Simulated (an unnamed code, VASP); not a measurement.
# Two plane-wave programs on Ti

The input INCAR:

```
ALGO = Fast
EDIFF = 1E-7
ENCUT = 520
ISIF = 2
ISMEAR = 0
LASPH = True
LCHARG = False
LREAL = False
LWAVE = False
NBANDS = 12
NELM = 80
PREC = Accurate
SIGMA = 0.15
```

File KPOINTS:

```
k-points
0
Gamma
  22 22 22
```

Contents of POSCAR:

```
Ti
1.0
    0.0000000000      2.1872865159      1.8742858155
    2.1872865159      0.0000000000      1.8742858155
    2.1872865159      2.1872865159      0.0000000000
Ti
1
Direct
    0.0000000000      0.0000000000      0.0000000000
```

Input for the unnamed code:

```yaml
crystal:
  lattice:
    - [0.0, 2.1872865159, 1.8742858155]
    - [2.1872865159, 0.0, 1.8742858155]
    - [2.1872865159, 2.1872865159, 0.0]
  atoms:
    - { symbol: Ti, position: [0.0, 0.0, 0.0] }
basis:
  ecutwfc: 520.0
kpoints:
  mp_grid: { grid: [22, 22, 22] }
hamiltonian:
  xc: lda
  pseudopotentials: { kind: paw, paw: { folder: soft_1 } }
scf:
  occupations: { method: gaussian, width: 0.15 }
output:
  forces: true
  stress: true
  eigenvalues: true
```

Alike in both runs: task single point; functional LDA; k mesh 22 × 22 × 22; occupations gaussian, width 0.15 eV; no spin polarisation.

|  | VASP | unnamed code |
| --- | --- | --- |
| version | VASP 6.6.1 | unnamed code |
| potentials or method | VASP PAW LDA potentials, release 64 (Ti_sv) | scalar-relativistic, plane waves, PAW |
| plane-wave cutoff (eV) | 520 | 520 |
| valence electrons in the cell | 12 | 12 |

The unnamed code gave:

```
gap on the k mesh at the Fermi level (eV)                     : none
pressure (GPa)                                                : -11.4
traceless stress, the component that is largest in VASP (GPa) : 2.00
```

Q: Which values does VASP return?

A: gap on the k mesh at the Fermi level (eV): none; pressure (GPa): -11.5; traceless stress, the component that is largest in VASP (GPa): 1.99.

The unnamed code warns that its potentials were made for another functional, while VASP's fit it. LDA's correlation is that of Perdew and Zunger in VASP and of Perdew and Wang (1992) in the unnamed code. A gap of «none» marks a metal or a gap that the smearing closes.

Cost of the runs:

- unnamed code: 3.9 s of wall time on 1 thread of an AMD EPYC 9R45 (Zen 5), started by `dft run input.yaml --threads 1 --pin off --max-ram 2048MiB --backend cpu --events-out ev --progress --plain --runs-dir out`.

Each run was timed once on a host shared with other jobs, which can slow it. A run may also have computed things that aren't shown. The unnamed code was a development build.
